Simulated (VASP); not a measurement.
# PtSe2 in VASP: single point with PBE+D4

Aim: the single point of PtSe2 with PBE+D4.

All numbers are computed with VASP 6.6.1; they aren't measurements. Logs are shortened: lines on timing, memory, paths and dates and some standing lists are left out, and cuts for length are marked.

## (1) The cell of the first run

The cell holds a sheet with vacuum, 3 atoms: a = 3.704 Å, b = 3.704 Å, c = 29.040 Å, α = 90.00°, β = 90.00°, γ = 120.00°.

## (2) Single point, PBE+D4

The input, INCAR:

```
PREC = Accurate
ENCUT = 400
EDIFF = 1E-6
ISMEAR = 0
SIGMA = 0.03
LREAL = False
LASPH = True
NELM = 120
ALGO = Normal
ISIF = 2
LWAVE = False
LCHARG = False
LDIPOL = True
IDIPOL = 3
DIPOL = 0.5 0.5 0.286
GGA = PE
IVDW = 13
NBANDS = 18
GGA_COMPAT = False
NELMDL = -8
```

The input, KPOINTS:

```
regular mesh
0
Gamma
  12 12 1
```

The input, POSCAR:

```
PtSe2
1.0
    3.7036066511      0.0000000000      0.0000000000
   -1.8518033255      3.2074174455      0.0000000000
    0.0000000000      0.0000000000     29.0400000030
Se Pt
2 1
Direct
    0.3333333333      0.6666666667      0.2405565119
    0.6666666667      0.3333333333      0.3317575376
    0.0000000000      0.0000000000      0.2861570248
```

Potentials or basis: VASP PAW PBE potentials, release 64 (Se, Pt).

The run is started by

```sh
cat potpaw_PBE.64/Se/POTCAR potpaw_PBE.64/Pt/POTCAR > POTCAR
mpirun -np 1 vasp_std > vasp.out
```

OUTCAR:

```text
PREC = Accurate
   ENCUT = 400
   EDIFF = 1E-6
   ISMEAR = 0
   LREAL = False
   LASPH = True
   NELM = 120
   ISIF = 2
   GGA = PE
   IVDW = 13
   NELMDL = -8

 ion  position               nearest neighbor table
   1  0.333  0.667  0.241-   3 2.52   3 2.52   3 2.52
   2  0.667  0.333  0.332-   3 2.52   3 2.52   3 2.52
   3  0.000  0.000  0.286-   2 2.52   2 2.52   2 2.52   1 2.52   1 2.52   1 2.52

  LATTYP: Found a hexagonal cell.
 ALAT       =     3.7036066511
 C/A-ratio  =     7.8410054681

  Lattice vectors:

 A1 = (   3.7036066511,   0.0000000000,   0.0000000000)
 A2 = (  -1.8518033255,   3.2074174455,   0.0000000000)
 A3 = (   0.0000000000,   0.0000000000,  29.0400000030)

Analysis of symmetry for initial positions (statically):
=====================================================================
 Subroutine PRICEL returns:
 Original cell was already a primitive cell.

 Routine SETGRP: Setting up the symmetry group for a
 hexagonal supercell.

 Subroutine GETGRP returns: Found 12 space group operations
 (whereof  6 operations were pure point group operations)
 out of a pool of 24 trial point group operations.

The static configuration has the point symmetry C_3v.
 The point group associated with its full space group is D_3d.

Analysis of symmetry for dynamics (positions and initial velocities):
=====================================================================
 Subroutine PRICEL returns:
 Original cell was already a primitive cell.

 Routine SETGRP: Setting up the symmetry group for a
 hexagonal supercell.

 Subroutine GETGRP returns: Found 12 space group operations
 (whereof  6 operations were pure point group operations)
 out of a pool of 24 trial point group operations.

The dynamic configuration has the point symmetry C_3v.
 The point group associated with its full space group is D_3d.

 Subroutine INISYM returns: Found 12 space group operations
 (whereof  6 operations are pure point group operations),
 and found     1 'primitive' translations

----------------------------------------------------------------------------------------

                                     Primitive cell

  volume of cell :     344.9665

  direct lattice vectors                    reciprocal lattice vectors
     3.703606651  0.000000000  0.000000000     0.270007075  0.155888658  0.000000000
    -1.851803325  3.207417445  0.000000000     0.000000000  0.311777315  0.000000000
     0.000000000  0.000000000 29.040000003     0.000000000  0.000000000  0.034435262

  length of vectors
     3.703606651  3.703606651 29.040000003     0.311777315  0.311777315  0.034435262

  position of ions in fractional coordinates (direct lattice)
     0.333333333  0.666666667  0.240556512
     0.666666667  0.333333333  0.331757538
     0.000000000  0.000000000  0.286157025

  ion indices of the primitive-cell ions
   primitive index   ion index
                 1           1
                 2           2
                 3           3

----------------------------------------------------------------------------------------

 KPOINTS: regular mesh

Automatic generation of k-mesh.
 Grid dimensions read from file:
 generate k-points for:   12   12    1

 Generating k-lattice:

  Cartesian coordinates                     Fractional coordinates (reciprocal lattice)
     0.022500590  0.012990721  0.000000000     0.083333333  0.000000000  0.000000000
     0.000000000  0.025981443  0.000000000     0.000000000  0.083333333  0.000000000
     0.000000000  0.000000000  0.034435262     0.000000000  0.000000000  1.000000000

  Length of vectors
     0.025981443  0.025981443  0.034435262

  Shift w.r.t. Gamma in fractional coordinates (k-lattice)
     0.000000000  0.000000000  0.000000000

 Subroutine IBZKPT returns following result:
 ===========================================

 Found     19 irreducible k-points:

 Following reciprocal coordinates:
            Coordinates               Weight
  0.000000  0.000000  0.000000      1.000000
  0.083333 -0.000000  0.000000      6.000000
  0.166667 -0.000000  0.000000      6.000000
  0.250000  0.000000  0.000000      6.000000
  0.333333  0.000000  0.000000      6.000000
  0.416667 -0.000000  0.000000      6.000000
[... 11 lines left out ...]
  0.333333  0.250000  0.000000     12.000000
  0.333333  0.333333  0.000000      2.000000
   k-points           NKPTS =     19   k-points in BZ     NKDIM =     19   number of bands    NBANDS=     18
   number of dos      NEDOS =    301   number of ions     NIONS =      3
   total plane-waves  NPLWV = 110592
   dimension x,y,z NGX =    24 NGY =   24 NGZ =  192
   dimension x,y,z NGXF=    48 NGYF=   48 NGZF=  384
   ions per type =               2   1
   NGX,Y,Z   is equivalent  to a cutoff of  10.77, 10.77, 10.99 a.u.
   NGXF,Y,Z  is equivalent  to a cutoff of  21.55, 21.55, 21.98 a.u.
 SYSTEM =  unknown system
   PREC   = accura    normal or accurate (medium, high low for compatibility)
   ISTART =      0    job   : 0-new  1-cont  2-samecut
   ICHARG =      2    charge: 1-file 2-atom 10-const
   ISPIN  =      1    spin polarized calculation?
   LNONCOLLINEAR =      F non collinear calculations
   LSORBIT =      F    spin-orbit coupling
   LASPH  =      T    aspherical Exc in radial PAW
   ENCUT  =  400.0 eV  29.40 Ry    5.42 a.u.   6.04  6.04 47.36*2*pi/ulx,y,z
   NELM   =    120;   NELMIN=  2; NELMDL= -8     # of ELM steps
   EDIFF  = 0.1E-05   stopping-criterion for ELM
   LREAL  =      F    real-space projection
   EDIFFG = 0.1E-04   stopping-criterion for IOM
   NSW    =      0    number of steps for IOM
   IBRION =     -1    ionic relax: 0-MD 1-quasi-New 2-CG
   NFREE  =      0    steps in history (QN), initial steepest desc. (CG)
   ISIF   =      2    stress and relaxation
   ISYM   =      2    0-nonsym 1-usesym 2-fastsym
   POTIM  = 0.5000    time-step for ionic-motion
   TEBEG  =    0.0;   TEEND  =   0.0 temperature during run
   PSTRESS=    0.0 pullay stress
   NELECT =      22.0000    total number of electrons
   NUPDOWN=      -1.0000    fix difference up-down
   EMIN   =  10.00;   EMAX   =-10.00  energy-range for DOS
   EFERMI =   0.00;   METHOD = LEGACY
   ISMEAR =     0;   SIGMA  =   0.03  broadening in eV -4-tet -1-fermi 0-gaus
   EFERMI_NEDOS =   21; number of points for ismear=-14 and -15
   IALGO  =     38    algorithm
   IMIX   =      4    mixing-type and parameters
     AMIX     =   0.40;   BMIX     =  1.00
     AMIX_MAG =   1.60;   BMIX_MAG =  1.00
  volume/ion in A,a.u.               =     114.99       775.98
  Fermi-wavevector in a.u.,A,eV,Ry     =   0.654069  1.236011  5.820653  0.427806
  Thomas-Fermi vector in A             =   1.724510
   LORBIT       =      0    0 simple, 1 ext, 2 COOP (PROOUT), +10 PAW based schemes
   GGA     = PE    functional components
   LHFCALC =     F    Hartree Fock is set to
   AEXX    =    0.0000 exact exchange contribution
   IVDW    =    13    specifies the selected vdW correction
   LEPSILON=     F    determine dielectric tensor
   LRPA    =     F    only Hartree local field effects (RPA)
 non-spin polarized calculation
 Gauss-broadening in eV      SIGMA  =   0.03
  energy-cutoff  :      400.00
  volume of cell :      344.97
 maximum number of plane-waves:      6354
   NGX = 13   NGY = 13   NGZ = 95

 dipolmoment           0.000000      0.000000     -0.000002 electrons x Angstroem

 number of electron      21.9999999 magnetization

 dipolmoment           0.000000      0.000000      0.000006 electrons x Angstroem

 Free energy of the ion-electron system (eV)
  ---------------------------------------------------
  ext. energy  EPLUGINS =         0.00000000
  ---------------------------------------------------
  free energy    TOTEN  =       -14.28549395 eV

  energy without entropy =      -14.28549395  energy(sigma->0) =      -14.28549395

 E-fermi :  -3.5397     XC(G=0):  -2.3557

 val. band max:       -3.6898974574   @ k =   0.0833  -0.0000   0.0000
 cond. band min:      -2.3200678324   @ k =   0.2500   0.0000   0.0000
 fundamental gap:      1.3698296250
 Fermi energy:        -3.5397343458

 k-point     1 :       0.0000    0.0000    0.0000
  band No.  band energies     occupation
      1     -17.7556      2.00000
      2     -15.9838      2.00000
      3      -8.8616      2.00000
      4      -8.8018      2.00000
      5      -8.8018      2.00000
      6      -6.5849      2.00000
[... 10 lines left out ...]
     17       1.9462      0.00000
     18       2.4128      0.00000

 k-point     2 :       0.0833   -0.0000    0.0000
  band No.  band energies     occupation
      1     -17.6802      2.00000
      2     -15.9872      2.00000
      3      -8.8217      2.00000
      4      -8.7827      2.00000
      5      -8.7568      2.00000
      6      -6.6896      2.00000
[... 10 lines left out ...]
     17       2.3024      0.00000
     18       2.5548      0.00000

 k-point     3 :       0.1667   -0.0000    0.0000
  band No.  band energies     occupation
      1     -17.4634      2.00000
      2     -15.9976      2.00000
      3      -8.8450      2.00000
      4      -8.6382      2.00000
      5      -8.5674      2.00000
      6      -7.0744      2.00000
[... 10 lines left out ...]
     17       2.6323      0.00000
     18       2.7284      0.00000

 k-point     4 :       0.2500    0.0000    0.0000
  band No.  band energies     occupation
      1     -17.1366      2.00000
      2     -16.0153      2.00000
      3      -8.8506      2.00000
      4      -8.4977      2.00000
      5      -8.3185      2.00000
      6      -7.6500      2.00000
[... 270 lines left out ...]
      4      -8.5635      2.00000
      5      -8.1263      2.00000
      6      -7.4444      2.00000
[... 10 lines left out ...]
     17       4.7360      0.00000
     18       4.7973      0.00000

 k-point    18 :       0.3333    0.2500    0.0000
  band No.  band energies     occupation
      1     -16.1505      2.00000
      2     -16.0788      2.00000
      3      -9.2355      2.00000
      4      -8.5976      2.00000
      5      -8.2197      2.00000
      6      -7.2857      2.00000
[... 10 lines left out ...]
     17       4.9555      0.00000
     18       5.3925      0.00000

 k-point    19 :       0.3333    0.3333    0.0000
  band No.  band energies     occupation
      1     -16.0835      2.00000
      2     -16.0835      2.00000
      3      -8.9914      2.00000
      4      -8.6187      2.00000
      5      -8.6187      2.00000
      6      -7.1801      2.00000
[... 10 lines left out ...]
     17       5.0837      0.00000
     18       5.3246      0.00000

------------------------ aborting loop because EDIFF is reached ----------------------------------------

 vacuum level on the upper side and lower side of the slab       (xc-potential included)        -0.006        -0.007

  DFT-D4 for vdW energy calculation

  Edisp (eV):   -1.01686

  FORCE on cell =-STRESS in cart. coord.  units (eV):
  Direction    XX          YY          ZZ          XY          YZ          ZX
  --------------------------------------------------------------------------------------
  -------------------------------------------------------------------------------------
  Total      -0.02899    -0.02899    -0.02721    -0.00000     0.00000    -0.00000
  in kB      -0.13466    -0.13466    -0.12637    -0.00000     0.00000    -0.00000
  external pressure =       -0.13 kB  Pullay stress =        0.00 kB

 VOLUME and BASIS-vectors are now :
 -----------------------------------------------------------------------------
  energy-cutoff  :      400.00
  volume of cell :      344.97
      direct lattice vectors                 reciprocal lattice vectors
     3.703606651  0.000000000  0.000000000     0.270007075  0.155888658  0.000000000
    -1.851803325  3.207417445  0.000000000     0.000000000  0.311777315  0.000000000
     0.000000000  0.000000000 29.040000003     0.000000000  0.000000000  0.034435262

 POSITION                                       TOTAL-FORCE (eV/Angst)
 -----------------------------------------------------------------------------------
     -0.00000      2.13828      6.98576         0.000000      0.000000      0.007528
      1.85180      1.06914      9.63424        -0.000000      0.000000     -0.007528
      0.00000      0.00000      8.31000        -0.000000      0.000000      0.000000
 -----------------------------------------------------------------------------------
    total drift:                               -0.000000     -0.000000      0.000044

  FREE ENERGIE OF THE ION-ELECTRON SYSTEM (eV)
  ---------------------------------------------------
  free  energy   TOTEN  =       -15.3023581706 eV

  energy  without entropy=      -15.3023581706  energy(sigma->0) =      -15.30235817

 vacuum level on the upper side and lower side of the slab         1.951         1.951
```

Run time: 3.4 min. Hardware: 1 thread of Intel Xeon (Emerald Rapids), shared host; peak memory 0.34 GiB.

Results:

* Free energy: -15.3024 eV
* Largest force: 0.008 eV/Å
* Band gap on the k mesh: 1.37 eV (least direct gap 1.67 eV)
* Dispersion energy per atom: -0.339 eV

Forces in eV/Å, atoms in the order of the input:
```
Se   0.000  0.000  0.008
Se   0.000  0.000 -0.008
Pt   0.000  0.000  0.000
```

Levels at points of the mesh, in eV from the valence-band top:
```csv
k point,band 7,band 8,band 9,band 10,band 11,band 12,band 13,band 14,band 15,band 16
"(0.00, 0.00, 0.00)",-2.90,-1.31,-0.69,0.00,0.00,2.96,2.96,4.51,5.20,5.58
"(0.50, 0.00, 0.00)",-2.35,-2.32,-1.97,-1.80,-1.48,2.40,2.70,4.66,6.15,7.58
```

Caveat: spin-orbit coupling is left out, which moves the levels of the heavy elements.
